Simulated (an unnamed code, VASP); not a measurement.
# TiC: VASP beside the unnamed code

POSCAR

```
TiC
1.0
    0.0000000000      2.1657188437      2.1657188437
    2.1657188437      0.0000000000      2.1657188437
    2.1657188437      2.1657188437      0.0000000000
Ti C
1 1
Direct
    0.0000000000      0.0000000000      0.0000000000
    0.5000000000      0.5000000000      0.5000000000
```

File INCAR.step1:

```
  PREC = Accurate
  ENCUT = 600
  ISMEAR = 0
  SIGMA = 0.1
  LREAL = False
  LASPH = True
  NELM = 80
  GGA = PE
  ALGO = Normal
  EDIFF = 1E-4
  LWAVE = True
  LCHARG = False
```

File INCAR.step2:

```
  PREC = Accurate
  ENCUT = 600
  EDIFF = 1E-6
  ISMEAR = 0
  SIGMA = 0.1
  LREAL = False
  LASPH = True
  NELM = 80
  ALGO = Normal
  ISIF = 3
  LWAVE = False
  LCHARG = False
  METAGGA = R2SCAN
  LMIXTAU = True
  IBRION = 2
  NSW = 100
  EDIFFG = -0.005
  ISTART = 1
```

KPOINTS

```
regular mesh
0
Gamma
  16 16 16
```

Input for the unnamed code:

```yaml
crystal:
  lattice:
    - [0.0, 2.1657188437, 2.1657188437]
    - [2.1657188437, 0.0, 2.1657188437]
    - [2.1657188437, 2.1657188437, 0.0]
  atoms:
    - { symbol: Ti, position: [0.0, 0.0, 0.0] }
    - { symbol: C, position: [0.5, 0.5, 0.5] }
basis:
  ecutwfc: 500
kpoints:
  mp_grid: { grid: [16, 16, 16] }
hamiltonian:
  xc: r2scan
scf:
  occupations: { method: gaussian, width: 0.1 }
output:
  forces: true
  stress: true
  eigenvalues: true
  write_density: true
  write_potential: true
  elf: true
  volumetric_format: npy
relax:
  adjacent_minimum: "off"
  f_tol: 0.005
  max_steps: 80
  cell: { stress_tol: 0.05 }
```

Alike in both runs: task relaxation of cell and atoms; functional r2SCAN; k mesh 16 × 16 × 16; occupations gaussian, width 0.1 eV; no spin polarisation.

```csv
,VASP,unnamed code
version,VASP 6.6.1,unnamed code
potentials or method,"VASP PAW PBE potentials, release 64 (Ti_sv, C)","scalar-relativistic, plane waves, PAW"
plane-wave cutoff (eV),600,500
valence electrons in the cell,16,16
```

|  | VASP | unnamed code | unnamed code less VASP |
| --- | --- | --- | --- |
| gap on the k mesh at the Fermi level, each at its own relaxed structure (eV) | none | none | - |
| relaxed volume (Å³/atom) | 10.16 | 10.13 | -0.032 |
| relaxed length of the cell vector where the two differ most in proportion (Å) | 3.063 | 3.060 | -0.0033 |

VASP's potentials were made for PBE, not for r2SCAN. A gap of «none» marks a metal or a gap that the smearing closes.

How long it took:

- unnamed code: 43 s of wall time on 1 thread of an Intel Xeon at 2.5 GHz (Skylake/Cascade Lake), started by `dft run input.yaml --threads 1 --pin off --max-ram 2560MiB --backend cpu --events-out ev --progress --plain --runs-dir out`.

Each time is that of a single run on a host shared with other jobs, which can slow it. The unnamed code's time covers its whole relaxation, of 4 steps. The unnamed code was a development build. These times show the scale of the cost.
